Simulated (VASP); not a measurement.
Input of a VASP 6.6.1 run:

POSCAR

```
SnO2
1.0
    3.2163886046      0.0000000000      0.0000000000
   -1.6081943023      2.7854742400      0.0000000000
    0.0000000000      0.0000000000      4.5942710170
Sn O
1 2
Direct
    0.0000000000      0.0000000000      0.5000000000
    0.3333333333      0.6666666667      0.7199800773
    0.6666666667      0.3333333333      0.2800199227
```

Contents of INCAR.step1:

```
PREC = Accurate
ENCUT = 520
EDIFF = 1E-6
ISMEAR = 0
SIGMA = 0.02
LREAL = False
LASPH = True
NELM = 60
ALGO = Normal
ISIF = 2
LWAVE = False
LCHARG = True
GGA = PE
IVDW = 12
NBANDS = 20
```

File KPOINTS.step1:

```
regular mesh
0
Gamma
  12 12 6
```

The input INCAR.step2:

```
PREC = Accurate
ENCUT = 520
EDIFF = 1E-6
ISMEAR = -5
SIGMA = 0.02
LREAL = False
LASPH = True
NELM = 60
ALGO = Normal
ISIF = 2
LWAVE = False
LCHARG = False
GGA = PE
IVDW = 12
LORBIT = 11
NEDOS = 1001
ICHARG = 11
```

KPOINTS.step2

```
regular mesh
0
Gamma
  18 18 9
```

Potentials or basis: VASP PAW PBE potentials, release 64 (Sn_d, O).

Command:

```sh
$ cat potpaw_PBE.64/Sn_d/POTCAR potpaw_PBE.64/O/POTCAR > POTCAR
$ cp INCAR.step1 INCAR
$ cp KPOINTS.step1 KPOINTS
$ mpirun -np 1 vasp_std > vasp.out
$ cp INCAR.step2 INCAR
$ cp KPOINTS.step2 KPOINTS
$ mpirun -np 1 vasp_std > vasp.out
```

(1) Estimate the dispersion energy per atom.

Answers

(1) -0.188 eV.

Cost: the VASP run behind this (3 atoms in its input) needed 2.4 min of wall time on one MPI rank of virtual AMD Turin. The host was shared, so the time is rough.
